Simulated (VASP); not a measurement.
# Al3BP4 (P3m1) in VASP: relaxation of cell and atoms with PBE

Aim: the relaxation of cell and atoms of Al3BP4 with PBE.

Program: VASP 6.6.1. These are calculated values, not measurements. Logs are shortened: lines on timing, memory, paths and dates and some standing lists are left out, and cuts for length are marked.

## (1) The cell of the first run

Symmetry: P3m1, No. 156, trigonal system. Conventional cell: a = 3.480 Å, b = 3.480 Å, c = 11.313 Å, α = 90.00°, β = 90.00°, γ = 120.00°. Al (site symmetry 3m) has 4 P at 2.15 to 2.17 Å within 2.8 Å. Al (site symmetry 3m) has 4 P at 2.14 to 2.17 Å within 2.8 Å. Within 2.8 Å of Al (site symmetry 3m) lie 4 P at 2.15 to 2.20 Å. Within 2.6 Å of B (site symmetry 3m) lie 4 P at 1.95 to 2.09 Å. Within 2.6 Å of P (site symmetry 3m) lie 1 B at 1.95 Å and 3 Al at 2.14 Å. P (site symmetry 3m) has 4 Al at 2.15 to 2.17 Å within 2.8 Å. P (site symmetry 3m) has 3 B at 2.09 Å and 1 Al at 2.20 Å within 2.8 Å. P (site symmetry 3m) has 4 Al at 2.15 to 2.17 Å within 2.8 Å.

The cell was generated, and may not be a known phase.

## (2) Relaxation of cell and atoms, PBE

File INCAR:

```
SYSTEM = Al3BP4
PREC     = Accurate       ! precision mode
ENCUT    = 500            ! plane-wave cutoff, eV
EDIFF    = 1E-7           ! SCF threshold, eV
ISMEAR   = 0              ! smearing method
SIGMA    = 0.2            ! smearing width, eV
LREAL    = .FALSE.        ! projectors in reciprocal space
LASPH    = .TRUE.         ! aspherical terms in the spheres
NELM     = 120            ! most SCF steps
ALGO     = Normal         ! electronic algorithm
ISIF     = 3              ! what is computed and relaxed
LWAVE    = .FALSE.        ! write WAVECAR
LCHARG   = .FALSE.        ! write CHGCAR
GGA      = PE             ! functional
IBRION   = 2              ! ionic algorithm
NSW      = 36             ! ionic steps
EDIFFG   = -0.08          ! ionic threshold
GGA_COMPAT= .FALSE.      
NELMIN   = 4
```

File KPOINTS:

```
regular mesh
0
G
  5 5 2
  0 0 0
```

File POSCAR:

```
Al3BP4
1.0
    3.4799931400      0.0000000000      0.0000000000
   -1.7399965700      3.0137624700      0.0000000000
    0.0000000000      0.0000000000     11.3129676300
Al B P
3 1 4
Direct
    0.0000000000      0.0000000000      0.7495549900
    0.3333333300      0.6666666700      0.0084400000
    0.3333333300      0.6666666700      0.4905239900
    0.0000000000      0.0000000000      0.2467410000
    0.0000000000      0.0000000000      0.0747180000
    0.0000000000      0.0000000000      0.5580999900
    0.3333333300      0.6666666700      0.2964119900
    0.3333333300      0.6666666700      0.8163080200
```

Potentials or basis: VASP PAW PBE potentials, release 64 (Al, B, P).

Run with:

```console
$ cat potpaw_PBE.64/Al/POTCAR potpaw_PBE.64/B/POTCAR potpaw_PBE.64/P/POTCAR > POTCAR
$ mpirun -np 1 vasp_std > vasp.out
```

OUTCAR:

```text
SYSTEM = Al3BP4
   PREC = Accurate
   ENCUT = 500
   EDIFF = 1E-7
   ISMEAR = 0
   LREAL = .FALSE.
   LASPH = .TRUE.
   NELM = 120
   ISIF = 3
   GGA = PE
   IBRION = 2
   NSW = 36
   EDIFFG = -0.08
   NELMIN = 4

 ion  position               nearest neighbor table
   1  0.000  0.000  0.750-   8 2.15   8 2.15   8 2.15   6 2.17
   2  0.333  0.667  0.008-   5 2.14   5 2.14   5 2.14   8 2.17
   3  0.333  0.667  0.491-   6 2.15   6 2.15   6 2.15   7 2.20
   4  0.000  0.000  0.247-   5 1.95   7 2.09   7 2.09   7 2.09
   5  0.000  0.000  0.075-   4 1.95   2 2.14   2 2.14   2 2.14
   6  0.000  0.000  0.558-   3 2.15   3 2.15   3 2.15   1 2.17
   7  0.333  0.667  0.296-   4 2.09   4 2.09   4 2.09   3 2.20
   8  0.333  0.667  0.816-   1 2.15   1 2.15   1 2.15   2 2.17

  LATTYP: Found a hexagonal cell.
 ALAT       =     3.4799931400
 C/A-ratio  =     3.2508591755

  Lattice vectors:

 A1 = (   3.4799931400,   0.0000000000,   0.0000000000)
 A2 = (  -1.7399965700,   3.0137624700,   0.0000000000)
 A3 = (   0.0000000000,   0.0000000000,  11.3129676300)

Analysis of symmetry for initial positions (statically):
=====================================================================
 Subroutine PRICEL returns:
 Original cell was already a primitive cell.

 Routine SETGRP: Setting up the symmetry group for a
 hexagonal supercell.

 Subroutine GETGRP returns: Found  6 space group operations
 (whereof  6 operations were pure point group operations)
 out of a pool of 24 trial point group operations.

The static configuration has the point symmetry C_3v.

Analysis of symmetry for dynamics (positions and initial velocities):
=====================================================================
 Subroutine PRICEL returns:
 Original cell was already a primitive cell.

 Routine SETGRP: Setting up the symmetry group for a
 hexagonal supercell.

 Subroutine GETGRP returns: Found  6 space group operations
 (whereof  6 operations were pure point group operations)
 out of a pool of 24 trial point group operations.

The dynamic configuration has the point symmetry C_3v.

 Subroutine INISYM returns: Found  6 space group operations
 (whereof  6 operations are pure point group operations),
 and found     1 'primitive' translations

----------------------------------------------------------------------------------------

                                     Primitive cell

  volume of cell :     118.6490

  direct lattice vectors                    reciprocal lattice vectors
     3.479993140  0.000000000  0.000000000     0.287356888  0.165905576  0.000000000
    -1.739996570  3.013762470  0.000000000     0.000000000  0.331811153  0.000000000
     0.000000000  0.000000000 11.312967630     0.000000000  0.000000000  0.088394136

  length of vectors
     3.479993140  3.479993145 11.312967630     0.331811153  0.331811153  0.088394136

  position of ions in fractional coordinates (direct lattice)
     0.000000000  0.000000000  0.749554990
     0.333333330  0.666666670  0.008440000
     0.333333330  0.666666670  0.490523990
     0.000000000  0.000000000  0.246741000
     0.000000000  0.000000000  0.074718000
     0.000000000  0.000000000  0.558099990
     0.333333330  0.666666670  0.296411990
     0.333333330  0.666666670  0.816308020

  ion indices of the primitive-cell ions
   primitive index   ion index
                 1           1
                 2           2
                 3           3
                 4           4
                 5           5
                 6           6
                 7           7
                 8           8

----------------------------------------------------------------------------------------

 KPOINTS: regular mesh

Automatic generation of k-mesh.
 Grid dimensions read from file:
 generate k-points for:    5    5    2

 Generating k-lattice:

  Cartesian coordinates                     Fractional coordinates (reciprocal lattice)
     0.057471378  0.033181115  0.000000000     0.200000000  0.000000000  0.000000000
     0.000000000  0.066362231  0.000000000     0.000000000  0.200000000  0.000000000
     0.000000000  0.000000000  0.044197068     0.000000000  0.000000000  0.500000000

  Length of vectors
     0.066362231  0.066362231  0.044197068

  Shift w.r.t. Gamma in fractional coordinates (k-lattice)
     0.000000000  0.000000000  0.000000000

 Subroutine IBZKPT returns following result:
 ===========================================

 Found     10 irreducible k-points:

 Following reciprocal coordinates:
            Coordinates               Weight
  0.000000  0.000000  0.000000      1.000000
  0.200000  0.000000  0.000000      6.000000
  0.400000  0.000000  0.000000      6.000000
  0.200000  0.200000  0.000000      6.000000
  0.400000  0.200000  0.000000      6.000000
  0.000000  0.000000  0.500000      1.000000
  0.200000  0.000000  0.500000      6.000000
  0.400000  0.000000  0.500000      6.000000
  0.200000  0.200000  0.500000      6.000000
  0.400000  0.200000  0.500000      6.000000
   k-points           NKPTS =     10   k-points in BZ     NKDIM =     10   number of bands    NBANDS=     21
   number of dos      NEDOS =    301   number of ions     NIONS =      8
   total plane-waves  NPLWV =  65856
   dimension x,y,z NGX =    28 NGY =   28 NGZ =   84
   dimension x,y,z NGXF=    56 NGYF=   56 NGZF=  168
   ions per type =               3   1   4
   NGX,Y,Z   is equivalent  to a cutoff of  13.38, 13.38, 12.34 a.u.
   NGXF,Y,Z  is equivalent  to a cutoff of  26.75, 26.75, 24.69 a.u.
 SYSTEM =  Al3BP4
   PREC   = accura    normal or accurate (medium, high low for compatibility)
   ISTART =      0    job   : 0-new  1-cont  2-samecut
   ICHARG =      2    charge: 1-file 2-atom 10-const
   ISPIN  =      1    spin polarized calculation?
   LNONCOLLINEAR =      F non collinear calculations
   LSORBIT =      F    spin-orbit coupling
   LASPH  =      T    aspherical Exc in radial PAW
   ENCUT  =  500.0 eV  36.75 Ry    6.06 a.u.   6.34  6.34 20.63*2*pi/ulx,y,z
   NELM   =    120;   NELMIN=  4; NELMDL= -5     # of ELM steps
   EDIFF  = 0.1E-06   stopping-criterion for ELM
   LREAL  =      F    real-space projection
   EDIFFG = -.8E-01   stopping-criterion for IOM
   NSW    =     36    number of steps for IOM
   IBRION =      2    ionic relax: 0-MD 1-quasi-New 2-CG
   NFREE  =      1    steps in history (QN), initial steepest desc. (CG)
   ISIF   =      3    stress and relaxation
   ISYM   =      2    0-nonsym 1-usesym 2-fastsym
   POTIM  = 0.5000    time-step for ionic-motion
   TEBEG  =    0.0;   TEEND  =   0.0 temperature during run
   PSTRESS=    0.0 pullay stress
   NELECT =      32.0000    total number of electrons
   NUPDOWN=      -1.0000    fix difference up-down
   EMIN   =  10.00;   EMAX   =-10.00  energy-range for DOS
   EFERMI =   0.00;   METHOD = LEGACY
   ISMEAR =     0;   SIGMA  =   0.20  broadening in eV -4-tet -1-fermi 0-gaus
   EFERMI_NEDOS =   21; number of points for ismear=-14 and -15
   IALGO  =     38    algorithm
   IMIX   =      4    mixing-type and parameters
     AMIX     =   0.40;   BMIX     =  1.00
     AMIX_MAG =   1.60;   BMIX_MAG =  1.00
  volume/ion in A,a.u.               =      14.83       100.09
  Fermi-wavevector in a.u.,A,eV,Ry     =   1.057719  1.998798 15.221774  1.118769
  Thomas-Fermi vector in A             =   2.193002
   LORBIT       =      0    0 simple, 1 ext, 2 COOP (PROOUT), +10 PAW based schemes
   GGA     = PE    functional components
   LHFCALC =     F    Hartree Fock is set to
   AEXX    =    0.0000 exact exchange contribution
   IVDW    =     0    specifies the selected vdW correction
   LEPSILON=     F    determine dielectric tensor
   LRPA    =     F    only Hartree local field effects (RPA)
 conjugate gradient relaxation of ions
 non-spin polarized calculation
 Gauss-broadening in eV      SIGMA  =   0.20
  energy-cutoff  :      500.00
  volume of cell :      118.65
 maximum number of plane-waves:      3042
 NGX is ok and might be reduce to    28

--------------------------------------- Ionic step        1  -------------------------------------------

 number of electron      32.0000000 magnetization

 Free energy of the ion-electron system (eV)
  ---------------------------------------------------
  ext. energy  EPLUGINS =         0.00000000
  ---------------------------------------------------
  free energy    TOTEN  =       -39.41599562 eV

  energy without entropy =      -39.41598313  energy(sigma->0) =      -39.41598938

 E-fermi :   8.0581     XC(G=0): -10.3424

 val. band max:        7.5422427328   @ k =   0.0000   0.0000   0.0000
 cond. band min:       8.6259017122   @ k =   0.4000   0.0000   0.0000
 fundamental gap:      1.0836589794
 Fermi energy:         8.0581037176

 k-point     1 :       0.0000    0.0000    0.0000
  band No.  band energies     occupation
      1      -6.5742      2.00000
      2      -5.6076      2.00000
      3      -5.2688      2.00000
      4      -3.7307      2.00000
      5      -0.1260      2.00000
      6       2.9832      2.00000
[... 268 lines left out ...]
  energy  without entropy=      -39.4159831275  energy(sigma->0) =      -39.41598938

--------------------------------------- Ionic step        2  -------------------------------------------

 number of electron      31.9999999 magnetization

 E-fermi :   3.5433     XC(G=0):  -8.6463

 val. band max:        3.5128539159   @ k =   0.0000   0.0000   0.0000
 cond. band min:       3.6077617077   @ k =   0.0000   0.0000   0.5000
 fundamental gap:      0.0949077918
 Fermi energy:         3.5432803040

 k-point     1 :       0.0000    0.0000    0.0000
  band No.  band energies     occupation
      1      -7.9586      2.00000
      2      -7.4476      2.00000
      3      -7.0902      2.00000
      4      -6.3216      2.00000
      5      -2.2560      2.00000
      6      -0.4582      2.00000
[... 520 lines left out ...]
  energy  without entropy=      -42.2671071565  energy(sigma->0) =      -42.26713092

--------------------------------------- Ionic step        9  -------------------------------------------

 number of electron      32.0000000 magnetization

 Free energy of the ion-electron system (eV)
  ---------------------------------------------------
  ext. energy  EPLUGINS =         0.00000000
  ---------------------------------------------------
  free energy    TOTEN  =       -42.26866877 eV

  energy without entropy =      -42.26861718  energy(sigma->0) =      -42.26864298

 E-fermi :   5.6619     XC(G=0):  -9.4140

 val. band max:        5.2030495506   @ k =   0.0000   0.0000   0.0000
 cond. band min:       6.0984369370   @ k =   0.0000   0.0000   0.0000
 fundamental gap:      0.8953873864
 Fermi energy:         5.6618743436

 k-point     1 :       0.0000    0.0000    0.0000
  band No.  band energies     occupation
      1      -7.4686      2.00000
      2      -6.6065      2.00000
      3      -6.2957      2.00000
      4      -5.2961      2.00000
      5      -1.4403      2.00000
      6       0.8642      2.00000
[... 264 lines left out ...]
  FREE ENERGIE OF THE ION-ELECTRON SYSTEM (eV)
  ---------------------------------------------------
  free  energy   TOTEN  =       -42.2686687733 eV

  energy  without entropy=      -42.2686171840  energy(sigma->0) =      -42.26864298

 reached required accuracy - stopping structural energy minimisation
```

Run time: 3 min. Hardware: 1 thread of Intel Xeon 8481C, shared host; peak memory 0.25 GiB.

Results:

```yaml
Free_energy: -42.2687 eV
Relaxed_volume: 18.63 Å³/atom
Relaxed_cell: a = 3.720 Å, b = 3.720 Å, c = 12.439 Å, α = 90.00°, β = 90.00°, γ = 120.00°
Space_group_after_relaxing_to_0.1_Å: P3m1 (No. 156)
Energy_gained_by_relaxing: 356.6 meV/atom
Ionic_steps: 9
Pressure_after_relaxing: 0.0 GPa
Largest_force_after_relaxing: 0.065 eV/Å
Band_gap_on_the_k_mesh: 0.90 eV
```

Forces in eV/Å, atoms in the order of the input:
```
Al   0.000  0.000  0.028
Al   0.000  0.000 -0.009
Al   0.000  0.000 -0.065
B    0.000  0.000 -0.010
P    0.000  0.000  0.040
P    0.000  0.000 -0.006
P    0.000  0.000  0.008
P    0.000  0.000  0.015
```

The path:
```tsv
step	energy change (eV)	largest force (eV/Å)	pressure (GPa)	volume (Å³)
1	0.0000	1.9768	34.40	118.65
2	-1.2714	1.1094	-12.20	182.12
3	-2.8046	0.8000	-0.51	149.89
4	-2.8055	0.7881	-0.09	149.22
5	-2.8418	0.2284	-0.07	149.36
6	-2.8431	0.2825	-0.05	149.39
7	-2.8491	0.1393	-0.04	149.27
8	-2.8512	0.1389	-0.02	149.16
9	-2.8527	0.0652	0.00	149.06
```

Final structure:
```cif
data_structure
_symmetry_space_group_name_H-M 'P 1'
_symmetry_Int_Tables_number 1
_cell_length_a 3.7198
_cell_length_b 3.7198
_cell_length_c 12.4393
_cell_angle_alpha 90.000
_cell_angle_beta 90.000
_cell_angle_gamma 120.000
_cell_volume 149.06
loop_
_atom_site_label
_atom_site_type_symbol
_atom_site_fract_x
_atom_site_fract_y
_atom_site_fract_z
_atom_site_occupancy
Al1 Al 0.00000 0.00000 0.74812 1
Al2 Al 0.33333 0.66667 0.01007 1
Al3 Al 0.33333 0.66667 0.48661 1
B1 B 0.00000 0.00000 0.24286 1
P1 P 0.00000 0.00000 0.08236 1
P2 P 0.00000 0.00000 0.55779 1
P3 P 0.33333 0.66667 0.29346 1
P4 P 0.33333 0.66667 0.81953 1
```

Caveat: the volume moved by over 15 % at a fixed basis, so the end points are rough; the relaxation stopped at a loose force limit of 0.08 eV/Å, so its end isn't a converged minimum. A k mesh can miss the band edges.
